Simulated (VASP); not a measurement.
# Os (P6_3/mmc) in VASP: notebook, part 2 of 2

VASP 6.6.1.

### 3 Electric field gradients, PBEsol (14.33 Å³/atom)

This run uses another cell than the first one, of 14.33 Å³/atom.

The input, INCAR:

```
SYSTEM = Os
PREC = Accurate
ENCUT = 520
EDIFF = 1E-8
ISMEAR = -1
SIGMA = 0.05
LREAL = .FALSE.
LASPH = .TRUE.
NELM = 120
ALGO = Normal
ISIF = 2
LWAVE = .FALSE.
LCHARG = .FALSE.
GGA = PS
LEFG = .TRUE.
NBANDS = 15
GGA_COMPAT = .FALSE.
```

The input, KPOINTS:

```
regular mesh
0
G
  15 15 9
  0 0 0
```

The input, POSCAR:

```
Os
1.0
    2.7566968678      0.0000000000      0.0000000000
   -1.3783484340      2.3873695181      0.0000000000
    0.0000000000      0.0000000000      4.3554016190
Os
2
Direct
    0.3333333333      0.6666666667      0.2500000000
    0.6666666667      0.3333333333      0.7500000000
```

Potentials or basis: VASP PAW PBE potentials, release 64 (Os).

Run with:

```sh
$ cat potpaw_PBE.64/Os/POTCAR > POTCAR
$ mpirun -np 1 vasp_std > vasp.out
```

OUTCAR:

```text
SYSTEM = Os
   PREC = Accurate
   ENCUT = 520
   EDIFF = 1E-8
   ISMEAR = -1
   LREAL = .FALSE.
   LASPH = .TRUE.
   NELM = 120
   ISIF = 2
   GGA = PS

 ion  position               nearest neighbor table
   1  0.333  0.667  0.250-   2 2.70   2 2.70   2 2.70   2 2.70   2 2.70   2 2.70
   2  0.667  0.333  0.750-   1 2.70   1 2.70   1 2.70   1 2.70   1 2.70   1 2.70

  LATTYP: Found a hexagonal cell.
 ALAT       =     2.7566968678
 C/A-ratio  =     1.5799349105

  Lattice vectors:

 A1 = (   2.7566968678,   0.0000000000,   0.0000000000)
 A2 = (  -1.3783484340,   2.3873695181,   0.0000000000)
 A3 = (   0.0000000000,   0.0000000000,   4.3554016190)

Analysis of symmetry for initial positions (statically):
=====================================================================
 Subroutine PRICEL returns:
 Original cell was already a primitive cell.

 Routine SETGRP: Setting up the symmetry group for a
 hexagonal supercell.

 Subroutine GETGRP returns: Found 24 space group operations
 (whereof 12 operations were pure point group operations)
 out of a pool of 24 trial point group operations.

The static configuration has the point symmetry D_3d.
 The point group associated with its full space group is D_6h.

Analysis of symmetry for dynamics (positions and initial velocities):
=====================================================================
 Subroutine PRICEL returns:
 Original cell was already a primitive cell.

 Routine SETGRP: Setting up the symmetry group for a
 hexagonal supercell.

 Subroutine GETGRP returns: Found 24 space group operations
 (whereof 12 operations were pure point group operations)
[... 579 lines left out ...]
      6       6.0853      2.00000
      7       7.3468      2.00000
      8      10.3156      0.00000
      9      10.8969      0.00000
     10      11.0967      0.00000
     11      13.8381      0.00000
     12      14.4689      0.00000
     13      17.0366      0.00000
     14      20.0197      0.00000
     15      22.4705      0.00000

 [... further k-points ...]

------------------------ aborting loop because EDIFF is reached ----------------------------------------

  FORCE on cell =-STRESS in cart. coord.  units (eV):
  Direction    XX          YY          ZZ          XY          YZ          ZX
  --------------------------------------------------------------------------------------
  -------------------------------------------------------------------------------------
  Total       -2.2091808     -2.2091808     -2.2637245      0.0000000      0.0000000      0.0000000
  in kB     -123.4823750   -123.4823750   -126.5311001      0.0000000      0.0000000      0.0000000
  external PRESSURE =    -124.4986167 kB  Pullay stress =       0.0000000 kB

 VOLUME and BASIS-vectors are now :
 -----------------------------------------------------------------------------
  energy-cutoff  :      520.00
  volume of cell :       28.66
      direct lattice vectors                 reciprocal lattice vectors
     2.756696868  0.000000000  0.000000000     0.362752979  0.209435530  0.000000000
    -1.378348434  2.387369518  0.000000000     0.000000000  0.418871060  0.000000000
     0.000000000  0.000000000  4.355401619     0.000000000  0.000000000  0.229599951

 POSITION                                       TOTAL-FORCE (eV/Angst)
 -----------------------------------------------------------------------------------
     -0.00000      1.59158      1.08885        -0.000000      0.000000      0.000000
      1.37835      0.79579      3.26655         0.000000     -0.000000      0.000000
 -----------------------------------------------------------------------------------
    total drift:                                0.000000     -0.000000     -0.000000

  FREE ENERGIE OF THE ION-ELECTRON SYSTEM (eV)
  ---------------------------------------------------
  free  energy   TOTEN  =       -24.4610643187 eV

  energy  without entropy=      -24.4524232875  energy(sigma->0) =      -24.45674380

 Electric field gradients (V/A^2)
---------------------------------------------------------------------
 ion       V_xx      V_yy      V_zz      V_xy      V_xz      V_yz
---------------------------------------------------------------------
   1      38.428    38.428   -76.856     0.000     0.000    -0.000
   2      38.428    38.428   -76.856     0.000    -0.000     0.000
---------------------------------------------------------------------

 Electric field gradients after diagonalization (V/A^2)
 (convention: |V_zz| > |V_xx| > |V_yy|)
----------------------------------------------------------------------
 ion       V_xx      V_yy      V_zz     asymmetry (V_yy - V_xx)/ V_zz
----------------------------------------------------------------------
   1      38.428    38.428   -76.856       0.000
   2      38.428    38.428   -76.856       0.000
----------------------------------------------------------------------

           NMR quadrupolar parameters

 Cq : quadrupolar parameter    Cq=e*Q*V_zz/h
 eta: asymmetry parameters     (V_yy - V_xx)/ V_zz
 Q  : nuclear electric quadrupole moment in mb (millibarn)
----------------------------------------------------------------------
 ion       Cq(MHz)       eta       Q (mb)
----------------------------------------------------------------------
   1      -0.186       0.000       1.000
   2      -0.186       0.000       1.000
----------------------------------------------------------------------
```

stdout:

```text
POSCAR found type information on POSCAR Os
 POSCAR found :  1 types and       2 ions
 scaLAPACK will be used
 -----------------------------------------------------------------------------
|                                                                             |
|                                                                             |
|     You enforced a specific xc type in the INCAR file but a different       |
|     I HOPE YOU KNOW WHAT YOU ARE DOING!                                     |
|                                                                             |
 -----------------------------------------------------------------------------

 LDA part: xc-table for (Slater+PW92), standard interpolation
 POSCAR, INCAR and KPOINTS ok, starting setup
 FFT: planning ... GRIDC
 FFT: planning ... GRID_SOFT
 FFT: planning ... GRID
 WAVECAR not read
 entering main loop
ion   1

ion   2
```

It used 32 s of CPU time on 1 thread of Intel(R) Xeon(R) Processor (Emerald Rapids), with other jobs on the host.

What came out:

```
Free energy                             : -24.4611 eV
Pressure                                : -12.4 GPa
Band gap on the k mesh                  : zero (bands 8 and 9 overlap by 3.68 eV)
Largest electric field gradient by atom : Os -76.9 V/Å²
```

Stress tensor (GPa, compression positive):
```
-12.35   0.00   0.00
  0.00 -12.35   0.00
  0.00   0.00 -12.65
```

Levels at points of the mesh, in eV from the Fermi level:
```csv
k point,band 5,band 6,band 7,band 8,band 9,band 10,band 11,band 12
"(0.00, 0.00, 0.00)",-2.70,-2.13,-2.13,-1.50,-1.50,0.01,1.64,1.64
```

Electric field gradients, principal values (V/Å²):
```tsv
atom	least	middle	greatest (by size)
1 Os	38.428	38.428	-76.856
2 Os	38.428	38.428	-76.856
```

Caveat: the cell stands under tension; without QUAD_EFG the Cq values of the log hold for a quadrupole moment of 1 mb, not for the nuclei; the PAW data sets were made with another functional, which shifts forces and pressure a little; spin-orbit coupling is left out, which moves the levels of the heavy elements.
